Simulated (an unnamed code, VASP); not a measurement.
## One calculation of Si2W, two programs

```
Si W
1.0
     4.43629    0.00000    0.00000
    -2.21815    3.84194    0.00000
     0.00000    0.00000    6.91263
Si W
6 3
Direct
  0.84669 0.69337 0.50000
  0.15331 0.84669 0.83333
  0.69337 0.84669 0.16667
  0.15331 0.30663 0.50000
  0.84669 0.15331 0.83333
  0.30663 0.15331 0.16667
  0.00000 0.50000 0.16667
  0.50000 0.50000 0.83333
  0.50000 0.00000 0.50000
```

Alike in both runs: task single point; functional LDA; k mesh 9 × 9 × 6; occupations gaussian, width 0.03 eV; no spin polarisation.

```csv
,VASP,unnamed code
version,VASP 6.6.1,unnamed code
potentials or method,"VASP PAW LDA potentials, release 64 (Si, W_sv)","scalar-relativistic, plane waves, PAW"
plane-wave cutoff (eV),520,420
valence electrons in the cell,66,66
```

The unnamed code gave:

```
gap on the k mesh at the Fermi level (eV)                     : 0.21
least direct gap on the mesh (eV)                             : 0.90
pressure (GPa)                                                : 2.5
traceless stress, the component that is largest in VASP (GPa) : -15.45
rms of the force components (eV/Å)                            : 0.943
```

Problem. Estimate VASP's values.

Solution. gap on the k mesh at the Fermi level (eV): 0.21; least direct gap on the mesh (eV): 0.90; pressure (GPa): 3.1; traceless stress, the component that is largest in VASP (GPa): -15.63; rms of the force components (eV/Å): 0.942.

The unnamed code warns that its potentials were made for another functional, while VASP's fit it. LDA's correlation is that of Perdew and Zunger in VASP and of Perdew and Wang (1992) in the unnamed code. Atom by atom the forces differ by 0.000 eV/Å (rms over components).

Spin-orbit coupling is off throughout.

Run times:

|  | VASP | unnamed code |
| --- | --- | --- |
| wall time | not given | 11 s |
| run on | 1 core | 4 threads |
| processor | Intel Xeon Platinum 8488C (Sapphire Rapids) | Arm Neoverse N1 |
| launch command | `mpirun -np 1 vasp_std > vasp.out` | `dft run input.yaml --threads 4 --pin off --max-ram 8192MiB --backend cpu --events-out ev --progress --plain --runs-dir out` |

Each time is that of a single run on a shared host, so it is rough. A time includes anything else that the run computed. The unnamed code was a development build. These times show the scale of the cost.
